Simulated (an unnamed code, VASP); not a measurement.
**ZrC: VASP beside the unnamed code**

```xyz
2
Lattice="0.0000 2.3824 2.3824 2.3824 0.0000 2.3824 2.3824 2.3824 0.0000" Properties=species:S:1:pos:R:3 pbc="T T T"
Zr    0.0000    0.0000    0.0000
C     2.3824    2.3824    2.3824
```

Alike in both runs: functional PBE; k mesh 7 × 7 × 7; no spin polarisation; Hubbard terms Zr d U = 5.0 eV.

The unnamed code relaxed the structure, and its values are those at the end. VASP's run is a single point on that final structure, the one shown.

```csv
,VASP,unnamed code
version,VASP 6.6.1,unnamed code
potentials or method,"VASP PAW PBE potentials, release 64 (Zr_sv, C_h), cutoff 1300 eV",PAW plane waves
occupations,"fermi-dirac, width 0.1 eV",fermi-dirac
valence electrons in the cell,16,16
```

VASP gave:

* gap on the k mesh at the Fermi level (eV): none
* pressure (GPa): 5.7

Q: Which values does the unnamed code return?

A: gap on the k mesh at the Fermi level (eV): none; pressure (GPa): 0.0.

The programs project onto different local orbitals, so the same U acts differently, and such runs can settle in different states. A gap of «none» marks a metal or a gap that the smearing closes. The unnamed code's warnings: filled band counts differ across k points, force scf threshold loose, stress scf threshold loose.

Run times:

- unnamed code: 10 s of wall time on 1 thread of an Intel Xeon Platinum 8259CL (Skylake/Cascade Lake), started by `dft run input.yaml --threads 1 --pin off --max-ram 2560MiB --backend cpu --events-out ev --progress --plain --runs-dir out`.

Each time is that of a single run on a shared host, so it is rough. The unnamed code's time covers its whole relaxation, of 8 steps. The unnamed code was a development build.
